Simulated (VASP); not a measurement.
Here is a VASP 6.6.1 calculation.

The input INCAR:

```
PREC = Accurate
ENCUT = 600
EDIFF = 1E-7
ISMEAR = 0
SIGMA = 0.1
LREAL = False
LASPH = True
NELM = 60
ALGO = Normal
ISIF = 3
LWAVE = False
LCHARG = False
GGA = PE
IBRION = 2
NSW = 90
EDIFFG = -0.04
```

KPOINTS

```
Automatic mesh
0
Gamma
  6 6 1
```

POSCAR

```
ScAl4
1.0
    2.8706007700      0.0000000000      0.0000000000
   -1.4353003800      2.4860131900      0.0000000000
    0.0000000000      0.0000000000     22.6825739300
Sc Al
2 8
Direct
    0.3333333300      0.6666666700      0.7500000000
    0.6666666700      0.3333333300      0.2500000000
    0.3333333300      0.6666666700      0.9500000000
    0.3333333300      0.6666666700      0.1500000000
    0.3333333300      0.6666666700      0.3500000000
    0.3333333300      0.6666666700      0.5500000000
    0.6666666700      0.3333333300      0.0500000000
    0.6666666700      0.3333333300      0.4500000000
    0.6666666700      0.3333333300      0.6500000000
    0.6666666700      0.3333333300      0.8500000000
```

Potentials or basis: VASP PAW PBE potentials, release 64 (Sc_sv, Al).

The run is started by

```console
$ cat potpaw_PBE.64/Sc_sv/POTCAR potpaw_PBE.64/Al/POTCAR > POTCAR
$ mpirun -np 1 vasp_std > vasp.out
```

**Question.** What does it give for the space group after relaxing (to 0.1 Å)?

**Answer.** P6_3/mmc (No. 194).

**Question.** Predict the relaxed volume.

**Answer.** 18.22 Å³/atom.

The path:
```tsv
step	energy change (eV)	largest force (eV/Å)	pressure (GPa)	volume (Å³)
1	0.0000	0.7890	10.63	161.87
2	-0.6630	0.2342	-2.10	188.36
3	-0.6908	0.3136	-0.32	183.26
4	-0.7393	0.2460	-0.16	183.14
5	-0.7502	0.1925	-0.02	183.05
6	-0.7506	0.1783	0.02	183.03
7	-0.7596	0.1015	-0.07	183.07
8	-0.7652	0.0730	-0.20	183.12
9	-0.7666	0.0223	0.10	182.23
```

Caveat: the k points lie up to 0.40 Å⁻¹ apart in the final cell, too coarse for converged energies and pressures of a metal; the highest band is partly filled, so the run has too few bands.

Run time: the PBE cell relaxation behind this (10 atoms in its input) took 4.7 min on one MPI rank of Intel Xeon 6975P-C (Granite Rapids). The host was shared with other jobs, which can slow a run.
